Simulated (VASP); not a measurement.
# CdTe (P1) in VASP: single point with PBE

Aim: the single point of CdTe with PBE.

Program: VASP 6.6.1. These are calculated values, not measurements. Logs are shortened: lines on timing, memory, paths and dates and some standing lists are left out, and cuts for length are marked.

### Step 1. The cell of the first run

The typed cell holds 2 atoms: a = 4.462 Å, b = 4.620 Å, c = 4.473 Å, α = 60.94°, β = 59.99°, γ = 60.40°.

### Step 2. Single point, PBE, non-collinear spin, zero start, spin-orbit coupling (the cell strained at random)

File INCAR:

```
PREC     = Accurate       # precision mode
ENCUT    = 520            # plane-wave cutoff, eV
EDIFF    = 1E-7           # SCF threshold, eV
ISMEAR   = -1             # smearing method
SIGMA    = 0.01           # smearing width, eV
LREAL    = F              # projectors in reciprocal space
LASPH    = T              # aspherical terms in the spheres
NELM     = 150            # most SCF steps
ALGO     = Normal         # electronic algorithm
ISIF     = 2              # what is computed and relaxed
LWAVE    = F              # write WAVECAR
LCHARG   = F              # write CHGCAR
MAGMOM   = 0 0 0 0 0 0    # initial moments
LORBIT   = 11             # projections on sites
LSORBIT  = T              # spin-orbit coupling
GGA_COMPAT= F            
LORBMOM  = T            
GGA      = PE             # functional
NBANDS   = 30             # bands
```

File KPOINTS:

```
regular mesh
0
Gamma
  5 5 5
```

File POSCAR:

```
CdTe
1.0
    0.0196620000      3.1399690000      3.1704350000
    3.2548010000     -0.0870170000      3.2771130000
    3.1668850000      3.1587320000      0.0008990000
Te Cd
1 1
Direct
    0.7500000000      0.7500000000      0.7500000000
    0.0000000000      0.0000000000      0.0000000000
```

Potentials or basis: VASP PAW PBE potentials, release 64 (Te, Cd).

The run is started by

```sh
$ cat potpaw_PBE.64/Te/POTCAR potpaw_PBE.64/Cd/POTCAR > POTCAR
$ mpirun -np 1 vasp_ncl > vasp.out
```

OUTCAR:

```text
PREC = Accurate
   ENCUT = 520
   EDIFF = 1E-7
   ISMEAR = -1
   LREAL = F
   LASPH = T
   NELM = 150
   ISIF = 2
   LORBIT = 11
   LSORBIT = T
   GGA = PE

 ion  position               nearest neighbor table
   1  0.750  0.750  0.750-   2 2.73   2 2.76   2 2.76   2 2.86
   2  0.000  0.000  0.000-   1 2.73   1 2.76   1 2.76   1 2.86

  LATTYP: Found a triclinic cell.
 ALAT       =     7.8370177233
 B/A-ratio  =     0.5707388498
 C/A-ratio  =     0.8228148044
 COS(alpha) =     0.0004282495
 COS(beta)  =     0.4253988403
 COS(gamma) =     0.8570293812

  Lattice vectors:

 A1 = (   6.4216860000,   3.0717150000,   3.2780120000)
 A2 = (   3.1668850000,   3.1587320000,   0.0008990000)
 A3 = (   0.1075780000,  -0.1057800000,   6.4466490000)

Analysis of symmetry for initial positions (statically):
=====================================================================
 Subroutine PRICEL returns:
 Original cell was already a primitive cell.

 Routine SETGRP: Setting up the symmetry group for a
 triclinic supercell.

 Subroutine GETGRP returns: Found  1 space group operations
 (whereof  1 operations were pure point group operations)
 out of a pool of  2 trial point group operations.

The static configuration has the point symmetry C_1 .

Analysis of symmetry for dynamics (positions and initial velocities):
=====================================================================
 Subroutine PRICEL returns:
 Original cell was already a primitive cell.

 Routine SETGRP: Setting up the symmetry group for a
 triclinic supercell.

 Subroutine GETGRP returns: Found  1 space group operations
 (whereof  1 operations were pure point group operations)
 out of a pool of  2 trial point group operations.

The dynamic configuration has the point symmetry C_1 .

Analysis of structural, dynamic, and magnetic symmetry:
=====================================================================
 Subroutine PRICEL returns:
 Original cell was already a primitive cell.

 Routine SETGRP: Setting up the symmetry group for a
 triclinic supercell.

 Subroutine GETGRP returns: Found  1 space group operations
 (whereof  1 operations were pure point group operations)
 out of a pool of  2 trial point group operations.

The overall configuration has the point symmetry C_1 .

 Subroutine INISYM returns: Found  1 space group operations
 (whereof  1 operations are pure point group operations),
 and found     1 'primitive' translations

----------------------------------------------------------------------------------------

                                     Primitive cell

  volume of cell :      65.8437

  direct lattice vectors                    reciprocal lattice vectors
     0.019662000  3.139969000  3.170435000    -0.157214739  0.157574895  0.160328431
     3.254801000 -0.087017000  3.277113000     0.152052996 -0.152488174  0.150079870
     3.166885000  3.158732000  0.000899000     0.160469645  0.155743080 -0.155241661

  length of vectors
     4.462224782  4.619607248  4.472890481     0.274320119  0.262481855  0.272224884

  position of ions in fractional coordinates (direct lattice)
     0.750000000  0.750000000  0.750000000
     0.000000000  0.000000000  0.000000000

  ion indices of the primitive-cell ions
   primitive index   ion index
                 1           1
                 2           2

----------------------------------------------------------------------------------------

 KPOINTS: regular mesh

Automatic generation of k-mesh.
 Grid dimensions read from file:
 generate k-points for:    5    5    5

 Generating k-lattice:

  Cartesian coordinates                     Fractional coordinates (reciprocal lattice)
[... 98 lines left out ...]

 number of electron      18.0000002 magnetization      -0.0000000      0.0000000     -0.0000000

 number of electron      18.0000002 magnetization       0.0000000      0.0000000      0.0000000

 Free energy of the ion-electron system (eV)
  ---------------------------------------------------
  ext. energy  EPLUGINS =         0.00000000
  ---------------------------------------------------
  free energy    TOTEN  =        -4.80944589 eV

  energy without entropy =       -4.80944589  energy(sigma->0) =       -4.80944589

 E-fermi :   3.1966     XC(G=0):  -8.7264

 val. band max:        2.9950667896   @ k =   0.0000   0.0000   0.0000
 cond. band min:       3.5393797305   @ k =   0.0000   0.0000   0.0000
 fundamental gap:      0.5443129408
 Fermi energy:         3.1965609220

 k-point     1 :       0.0000    0.0000    0.0000
  band No.  band energies     occupation
      1      -8.7032      1.00000
      2      -8.7032      1.00000
      3      -6.0784      1.00000
      4      -6.0784      1.00000
      5      -6.0473      1.00000
      6      -6.0473      1.00000
[... 781 lines left out ...]
     29      11.8576      0.00000
     30      11.8594      0.00000

 [... further k-points ...]

------------------------ aborting loop because EDIFF is reached ----------------------------------------

  FORCE on cell =-STRESS in cart. coord.  units (eV):
  Direction    XX          YY          ZZ          XY          YZ          ZX
  --------------------------------------------------------------------------------------
  -------------------------------------------------------------------------------------
  Total        1.9242070      1.9365055      1.8906709      0.3464752      0.5831878     -0.5927370
  in kB       46.8218064     47.1210639     46.0057705      8.4307953     14.1907312    -14.4230919
  external PRESSURE =      46.6495469 kB  Pullay stress =       0.0000000 kB

 VOLUME and BASIS-vectors are now :
 -----------------------------------------------------------------------------
  energy-cutoff  :      520.00
  volume of cell :       65.84
      direct lattice vectors                 reciprocal lattice vectors
     0.019662000  3.139969000  3.170435000    -0.157214739  0.157574895  0.160328431
     3.254801000 -0.087017000  3.277113000     0.152052996 -0.152488174  0.150079870
     3.166885000  3.158732000  0.000899000     0.160469645  0.155743080 -0.155241661

 POSITION                                       TOTAL-FORCE (eV/Angst)
 -----------------------------------------------------------------------------------
      4.83101      4.65876      4.83634        -0.236411      0.240634     -0.128854
      0.00000      0.00000      0.00000         0.236411     -0.240634      0.128854
 -----------------------------------------------------------------------------------
    total drift:                               -0.000029      0.000040      0.000297

  FREE ENERGIE OF THE ION-ELECTRON SYSTEM (eV)
  ---------------------------------------------------
  free  energy   TOTEN  =        -4.8094458858 eV

  energy  without entropy=       -4.8094458858  energy(sigma->0) =       -4.80944589

 orbital moment (x)

 # of ion     p       d       tot
 ----------------------------------------
  1        -0.000   0.000  -0.000
  2        -0.000  -0.000  -0.000
 ----------------------------------------
           -0.000  -0.000  -0.000

 orbital moment (y)

 # of ion     p       d       tot
 ----------------------------------------
  1        -0.000   0.000  -0.000
  2        -0.000  -0.000  -0.000
 ----------------------------------------
           -0.000  -0.000  -0.000

 orbital moment (z)

 # of ion     p       d       tot
 ----------------------------------------
  1        -0.000  -0.000  -0.000
  2        -0.000  -0.000  -0.000
 ----------------------------------------
           -0.000  -0.000  -0.000

 Spin-Orbit-Coupling matrix elements

 Ion:    1  E_soc:     -0.1916518
 l=   1
     0.0000000    -0.0318493    -0.0319036
    -0.0318493     0.0000000    -0.0318305
    -0.0319036    -0.0318305     0.0000000
 l=   2
     0.0000000    -0.0000322     0.0000000    -0.0000322    -0.0000486
    -0.0000322     0.0000000    -0.0000366    -0.0000324    -0.0000120
     0.0000000    -0.0000366     0.0000000    -0.0000365     0.0000000
    -0.0000322    -0.0000324    -0.0000365     0.0000000    -0.0000121
    -0.0000486    -0.0000120     0.0000000    -0.0000121     0.0000000
 l=   3
     0.0000000     0.0000000     0.0000000     0.0000000     0.0000000     0.0000000     0.0000000
     0.0000000     0.0000000     0.0000000     0.0000000     0.0000000     0.0000000     0.0000000
     0.0000000     0.0000000     0.0000000     0.0000000     0.0000000     0.0000000     0.0000000
     0.0000000     0.0000000     0.0000000     0.0000000     0.0000000     0.0000000     0.0000000
     0.0000000     0.0000000     0.0000000     0.0000000     0.0000000     0.0000000     0.0000000
     0.0000000     0.0000000     0.0000000     0.0000000     0.0000000     0.0000000     0.0000000
     0.0000000     0.0000000     0.0000000     0.0000000     0.0000000     0.0000000     0.0000000

 Ion:    2  E_soc:     -0.0618035
 l=   1
     0.0000000    -0.0033024    -0.0033015
    -0.0033024     0.0000000    -0.0033020
    -0.0033015    -0.0033020     0.0000000
 l=   2
     0.0000000    -0.0014132     0.0000000    -0.0014132    -0.0055857
    -0.0014132     0.0000000    -0.0041897    -0.0014125    -0.0013960
     0.0000000    -0.0041897     0.0000000    -0.0041895     0.0000000
    -0.0014132    -0.0014125    -0.0041895     0.0000000    -0.0013961
    -0.0055857    -0.0013960     0.0000000    -0.0013961     0.0000000
 l=   3
     0.0000000     0.0000000     0.0000000     0.0000000     0.0000000     0.0000000     0.0000000
     0.0000000     0.0000000     0.0000000     0.0000000     0.0000000     0.0000000     0.0000000
     0.0000000     0.0000000     0.0000000     0.0000000     0.0000000     0.0000000     0.0000000
     0.0000000     0.0000000     0.0000000     0.0000000     0.0000000     0.0000000     0.0000000
     0.0000000     0.0000000     0.0000000     0.0000000     0.0000000     0.0000000     0.0000000
     0.0000000     0.0000000     0.0000000     0.0000000     0.0000000     0.0000000     0.0000000
     0.0000000     0.0000000     0.0000000     0.0000000     0.0000000     0.0000000     0.0000000

 total charge

# of ion       s       p       d       tot
------------------------------------------
    1        1.347   2.084   0.024   3.455
    2        0.476   0.339   9.531  10.346
--------------------------------------------------
tot          1.823   2.424   9.555  13.802

 magnetization (x)

# of ion       s       p       d       tot
------------------------------------------
    1       -0.000   0.000  -0.000  -0.000
    2        0.000  -0.000  -0.000  -0.000
--------------------------------------------------
tot          0.000   0.000  -0.000  -0.000

 magnetization (y)

# of ion       s       p       d       tot
------------------------------------------
    1        0.000   0.000  -0.000   0.000
    2        0.000   0.000  -0.000  -0.000
--------------------------------------------------
tot          0.000   0.000  -0.000   0.000

 magnetization (z)

# of ion       s       p       d       tot
------------------------------------------
    1       -0.000  -0.000  -0.000  -0.000
    2        0.000   0.000  -0.000  -0.000
--------------------------------------------------
tot         -0.000  -0.000  -0.000  -0.000
```

Wall time 9.9 min (1 thread of Intel Xeon Platinum 8259CL at 2.50GHz (Skylake/Cascade Lake), shared host); peak memory 0.62 GiB.

What came out:

```yaml
Free_energy: -4.8094 eV
Pressure: 4.7 GPa
Largest_force: 0.361 eV/Å
Net_moment: 0.00 μB per cell
Valence_electrons_inside_the_program's_atomic_spheres: Te 3.46; Cd 10.35
```

Forces on the atoms (eV/Å):
```
Te  -0.236  0.241 -0.129
Cd   0.236 -0.241  0.129
```

Stress tensor (GPa, compression positive):
```
 4.68  0.84 -1.44
 0.84  4.71  1.42
-1.44  1.42  4.60
```

Moments on the atoms (μB; x, y, z):
```
Te  0.00 0.00 0.00
Cd  0.00 0.00 0.00
```

Caveat: the cell differs from its parent crystal (the cell strained at random).
